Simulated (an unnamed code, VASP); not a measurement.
SiPb: VASP beside the unnamed code

INCAR

```
SYSTEM = SiPb
PREC = Accurate ; ENCUT = 520
EDIFF = 1E-7 ; ISMEAR = -1
SIGMA = 0.05 ; LREAL = .False.
LASPH = .True. ; NELM = 60
ALGO = Normal ; ISIF = 2
LWAVE = .False. ; LCHARG = .False.
GGA = PE ; NBANDS = 16
```

Contents of KPOINTS:

```
Automatic mesh
0
Gamma
  13 13 13
  0 0 0
```

POSCAR

```
SiPb
1.0
    0.0000000000      2.8911628641      2.8911628641
    2.8911628641      0.0000000000      2.8911628641
    2.8911628641      2.8911628641      0.0000000000
Pb Si
1 1
Direct
    0.0000000000      0.0000000000      0.0000000000
    0.5000000000      0.5000000000      0.5000000000
```

Input for the unnamed code:

```yaml
crystal:
  lattice:
    - [0.0, 2.8911628641, 2.8911628641]
    - [2.8911628641, 0.0, 2.8911628641]
    - [2.8911628641, 2.8911628641, 0.0]
  atoms:
    - { symbol: Pb, position: [0.0, 0.0, 0.0] }
    - { symbol: Si, position: [0.5, 0.5, 0.5] }
kpoints:
  mp_grid: { grid: [13, 13, 13] }
scf:
  occupations: { method: fermi_dirac, width: 0.05 }
hamiltonian:
  xc: pbe
  pseudopotentials: { kind: all_electron, lapw: { basis_error: 0.00025 } }
output:
  forces: true
  stress: true
  eigenvalues: true
```

Change from the starting cell: volume scaled by 0.96.

Alike in both runs: task single point; functional PBE; k mesh 13 × 13 × 13; occupations fermi-dirac, width 0.05 eV; no spin polarisation.

|  | VASP | unnamed code |
| --- | --- | --- |
| version | VASP 6.6.1 | unnamed code |
| potentials or method | VASP PAW PBE potentials, release 64 (Pb_d, Si), cutoff 520 eV | all-electron LAPW, scalar-relativistic |

```csv
,VASP,unnamed code,unnamed code less VASP
pressure (GPa),2.3,2.3,+0.05
```

The unnamed code ran all-electron here, and VASP with PAW potentials.

Spin-orbit coupling is off throughout.

Run times:

|  | VASP | unnamed code |
| --- | --- | --- |
| wall time | not given | 18 s |
| run on | 1 core | 1 thread |
| processor | Intel Xeon 6975P-C (Granite Rapids) | not recorded |
| launch command | `mpirun -np 1 vasp_std > vasp.out` | `dft run input.yaml --threads 1 --pin off --max-ram 2048MiB --backend cpu --events-out ev --progress --plain --runs-dir out` |

Each time is that of a single run on a host shared with other jobs, which can slow it. A run may also have computed things that aren't shown. The unnamed code was a development build.
